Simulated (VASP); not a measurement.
Input of a VASP 6.6.1 run:

Contents of INCAR:

```
SYSTEM = TiO2
PREC = Accurate
ENCUT = 520
EDIFF = 1E-7
ISMEAR = 0
SIGMA = 0.05
LREAL = .False.
LASPH = .True.
NELM = 80
ALGO = Normal
ISIF = 2
LWAVE = .False.
LCHARG = .False.
GGA = PS
NBANDS = 60
```

The input KPOINTS:

```
regular mesh
0
Gamma
  7 7 3
  0 0 0
```

POSCAR

```
TiO2
1.0
   -3.7706690430      0.0000000000      0.0000000000
    0.0000000000     -3.7706690430      0.0000000000
   -0.9426672608      0.9426672608      9.5463353711
Ti O
4 8
Direct
   -0.2187500000      0.2187500000      0.8750000000
    0.4062500000      0.5937500000      0.3750000000
    0.3437500000      0.1562500000      0.6250000000
   -0.0312500000      0.5312500000      0.1250000000
    0.3543450834      0.6456549166      0.5826196664
    0.9793450834      1.0206549166      0.0826196664
    0.2918450834      0.2081549166      0.8326196664
    0.9168450834      0.5831549166      0.3326196664
    0.3956549166      0.1043450834      0.4173803336
   -0.2293450834      0.7293450834      0.9173803336
   -0.1668450834      0.1668450834      0.6673803336
    0.4581549166      0.5418450834      0.1673803336
```

Potentials or basis: VASP PAW PBE potentials, release 64 (Ti_sv, O).

Launch:

```sh
$ cat potpaw_PBE.64/Ti_sv/POTCAR potpaw_PBE.64/O/POTCAR > POTCAR
$ mpirun -np 1 vasp_std > vasp.out
```

**Question.** Estimate the pressure.

**Answer.** -1.2 GPa.

**Question.** Predict the largest force.

**Answer.** 3.746 eV/Å.

**Question.** Predict the band gap on the k mesh.

**Answer.** 1.08 eV (least direct gap 1.09 eV).

Stress tensor (GPa, compression positive):
```
  3.42   4.79  -1.39
  4.79 -10.40  -6.71
 -1.39  -6.71   3.34
```

Caveat: the cell differs from its parent crystal (the part above a cut slid along it); the stress differs along the axes, from -10 to 3 GPa; the PAW data sets were made with another functional, which shifts forces and pressure a little. A k mesh can miss the band edges.

The PBEsol single point behind this (12 atoms in its input) needed 8.6 min (wall time) on one MPI rank of Intel Xeon 6975P-C (Granite Rapids). The host was shared with other jobs, which can slow a run.
